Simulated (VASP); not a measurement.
Write the native input for VASP 6.6.1 that does the following.

| Item | Value |
| --- | --- |
| Task | single point |
| Functional | PBE |
| Potentials or basis | VASP PAW PBE potentials, release 64 (Ca_sv, Li_sv) |
| Cutoff | 520 eV |
| k mesh | 1 × 1 × 1 |
| Occupations | fermi-dirac, width 0.05 eV |
| Spin | no spin polarisation |
| Dipole correction | no |
| Further INCAR settings | LREAL = Auto; ALGO = Normal; EDIFF = 1e-06; NBANDS = 184 |

The structure of LiCa32 (a cell with a defect) lies in POSCAR:

```
LiCa32
1.0
   11.1600000000      0.0000000000      0.0000000000
    0.0000000000     11.1600000000      0.0000000000
    0.0000000000      0.0000000000     11.1600000000
Ca Li
32 1
Direct
    0.4870788530     -0.0004211470     -0.0038440860
    0.7519444444      0.2645609319     -0.0070698925
    0.7446594982     -0.0209856631      0.2661290323
    0.0051433692      0.0040501792      0.0146594982
    0.2399462366      0.2508064516      0.0021774194
    0.4743369176      0.5059498208     -0.0248476703
    0.7706362007      0.7206272401      0.0327240143
    0.2522491039      0.0198297491      0.2760931900
    0.5167204301      0.2296594982      0.2497132616
    0.7412365591      0.4665860215      0.2625537634
    0.5083870968      0.0150000000      0.5061290323
    0.7736469534      0.2358870968      0.5107706093
    0.7473207885     -0.0255913978      0.7561021505
    0.0065053763      0.4862634409      0.0305734767
    0.2355824373      0.7680465950     -0.0111738351
   -0.0038978495      0.2335035842      0.2466756272
    0.2793548387      0.5089336918      0.2189068100
    0.4887007168      0.7551344086      0.2291397849
    0.0104659498     -0.0010663082      0.5017293907
    0.2459139785      0.2771057348      0.4815412186
    0.4918817204      0.5020698925      0.4989068100
    0.7643817204      0.7295878136      0.4999372760
    0.2452060932      0.0226881720      0.7365501792
    0.4977329749      0.2526164875      0.7507974910
    0.6992114695      0.5288799283      0.7704390681
    0.0146684588      0.7529569892      0.2593010753
    0.0258781362      0.5028494624      0.4557885305
    0.2783960573      0.7761379928      0.5029390681
   -0.0165770609      0.2281989247      0.7612186380
    0.2294802867      0.5015949821      0.7490591398
    0.4990501792      0.7598028674      0.7346057348
    0.0030913978      0.7516756272      0.7492293907
   -0.0524641577      0.4863530466      0.7145071685
```

The input as run:

INCAR

```
  PREC = Accurate
  ENCUT = 520
  EDIFF = 1E-6
  ISMEAR = -1
  SIGMA = 0.05
  LREAL = Auto
  LASPH = T
  NELM = 60
  ALGO = Normal
  ISIF = 2
  LWAVE = F
  LCHARG = T
  GGA = PE
  LELF = T
  LVHAR = T
  NBANDS = 184
```

KPOINTS

```
Automatic mesh
0
Gamma
  1 1 1
```

Potentials or basis: VASP PAW PBE potentials, release 64 (Ca_sv, Li_sv).

The run is started by

```console
$ cat potpaw_PBE.64/Ca_sv/POTCAR potpaw_PBE.64/Li_sv/POTCAR > POTCAR
$ mpirun -np 1 vasp_gam > vasp.out
```

Results of the run:

```yaml
Largest_force: 0.636 eV/Å
Band_gap_on_the_k_mesh: zero (an odd number of electrons rules out a gap without spin polarisation)
```

Caveat: the k points lie up to 0.56 Å⁻¹ apart, too coarse for converged energies and pressures of a metal.

Run time: 4 min on 1 thread of AMD EPYC 9R45 96-Core Processor (Zen 5), on a shared host, peak memory 1 GiB.
